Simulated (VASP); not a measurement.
HfO2: dielectric tensor with PBE

Crystal: HfO2.

```xyz
6
Lattice="-1.9964 1.9964 5.2726 1.9964 -1.9964 5.2726 1.9964 1.9964 -5.2726" Properties=species:S:1:pos:R:3 pbc="T T T"
Hf    0.0000    1.9964    2.6363
Hf    0.0000    0.0000    0.0000
O     0.0000    1.9964    0.5050
O     0.0000    0.0000    8.4139
O     0.0000    0.0000    2.1313
O     0.0000    1.9964    4.7676
```

```
Program                : VASP 6.6.1
Task                   : dielectric tensor
Functional             : PBE
Potentials or basis    : VASP PAW PBE potentials, release 64 (Hf_pv, O)
Cutoff                 : 520 eV
k mesh                 : 8 × 8 × 8
Occupations            : gaussian, width 0.01 eV
Spin                   : no spin polarisation
Dipole correction      : no
Further INCAR settings : ALGO = Normal; EDIFF = 1e-08
```

| Quantity | Value |
| --- | --- |
| Band gap on the k mesh | 4.46 eV (least direct gap 4.71 eV) |
| Electronic dielectric tensor (diagonal) | 4.11, 4.11, 4.01 |
| Born charges (mean of the diagonal) | Hf +5.11; O -2.55 e |

Levels at points of the mesh, in eV from the valence-band top:
| k point | band 20 | band 21 | band 22 | band 23 | band 24 | band 25 |
| --- | --- | --- | --- | --- | --- | --- |
| (0.00, 0.00, 0.00) | -0.41 | -0.29 | -0.29 | 4.46 | 5.52 | 5.77 |
| (0.50, 0.00, 0.00) | -0.64 | -0.56 | -0.37 | 5.92 | 6.02 | 6.58 |
| (0.50, 0.50, 0.00) | -1.43 | -0.06 | -0.06 | 5.99 | 5.99 | 6.20 |
| (0.50, 0.50, 0.50) | -0.71 | 0.00 | 0.00 | 5.06 | 5.06 | 6.84 |

Electronic dielectric tensor:
```
4.11 0.00 0.00
0.00 4.11 0.00
0.00 0.00 4.01
```

Born effective charge tensors (e):
atom 1, Hf
```
5.20 0.00 0.00
0.00 5.20 0.00
0.00 0.00 4.92
```
atom 2, Hf
```
5.20 0.00 0.00
0.00 5.20 0.00
0.00 0.00 4.92
```
atom 3, O
```
-1.03  0.00  0.00
 0.00 -4.17  0.00
 0.00  0.00 -2.46
```
atom 4, O
```
-4.17  0.00  0.00
 0.00 -1.03  0.00
 0.00  0.00 -2.46
```
atom 5, O
```
-1.03  0.00  0.00
 0.00 -4.17  0.00
 0.00  0.00 -2.46
```
atom 6, O
```
-4.17  0.00  0.00
 0.00 -1.03  0.00
 0.00  0.00 -2.46
```

Wall time 47 min on 1 thread of AMD EPYC 9R14 (Zen 4), with other jobs on the host, peak memory 0.69 GiB.

Caveat: spin-orbit coupling is left out, which moves the levels of the heavy elements. A k mesh can miss the band edges.
